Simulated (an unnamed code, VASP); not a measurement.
# Y in VASP and in the unnamed code

File INCAR:

```
ALGO     = Normal         # electronic algorithm
EDIFF    = 1E-6           # SCF threshold, eV
ENCUT    = 520            # plane-wave cutoff, eV
GGA      = PE             # functional
ISIF     = 2              # what is computed and relaxed
ISMEAR   = 0              # smearing method
ISPIN    = 2              # spin polarisation
IVDW     = 12             # dispersion correction
LASPH    = T              # aspherical terms in the spheres
LCHARG   = F              # write CHGCAR
LMAXMIX  = 4              # l up to which the mixer works
LORBIT   = 11             # projections on sites
LREAL    = F              # projectors in reciprocal space
LWAVE    = F              # write WAVECAR
MAGMOM   = 1 1            # initial moments
NBANDS   = 22             # bands
NELM     = 150            # most SCF steps
PREC     = Accurate       # precision mode
SIGMA    = 0.1            # smearing width, eV
```

Contents of KPOINTS:

```
k-points
0
Gamma
  6 6 4
```

File POSCAR:

```
Y
1.0
    3.6425693921      0.0000000000      0.0000000000
   -1.8212846960      3.1545576286      0.0000000000
    0.0000000000      0.0000000000      5.8791583500
Y
2
Direct
    0.3333333300      0.6666666700      0.2500000000
    0.6666666700      0.3333333300      0.7500000000
```

Input for the unnamed code:

```yaml
crystal:
  lattice:
    - [3.6425693921, 0.0, 0.0]
    - [-1.821284696, 3.1545576286, 0.0]
    - [0.0, 0.0, 5.87915835]
  atoms:
    - { symbol: "Y", position: [0.33333333, 0.66666667, 0.25], spin: 1.0 }
    - { symbol: "Y", position: [0.66666667, 0.33333333, 0.75], spin: 1.0 }
basis:
  ecutwfc: 420
kpoints:
  mp_grid: { grid: [6, 6, 4] }
hamiltonian:
  xc: pbe
  dispersion: d3bj
scf:
  occupations: { method: gaussian, width: 0.1 }
  lower_state_search: "off"
output:
  forces: true
  stress: true
  eigenvalues: true
  populations: true
magnetization:
  spin_polarized: true
```

Alike in both runs: task single point; functional PBE; dispersion D3(BJ); k mesh 6 × 6 × 4; occupations gaussian, width 0.1 eV; collinear spin.

|  | VASP | unnamed code |
| --- | --- | --- |
| version | VASP 6.6.1 | unnamed code |
| potentials or method | VASP PAW PBE potentials, release 64 (Y_sv) | scalar-relativistic, plane waves, PAW |
| plane-wave cutoff (eV) | 520 | 420 |
| valence electrons in the cell | 22 | 22 |

```tsv
	VASP	unnamed code	unnamed code less VASP
gap on the k mesh at the Fermi level (eV)	none	none	-
pressure (GPa)	-2.7	-2.6	+0.10
traceless stress, the component that is largest in VASP (GPa)	-1.57	-1.58	-0.011
net moment per atom (μB)	0.14	0.13	-0.002
size of the moment on the site where the two differ most (μB)	0.08	0.08	-0.003
```

Site moments also hang on the region over which each program counts them. A gap of «none» marks a metal or a gap that the smearing closes.
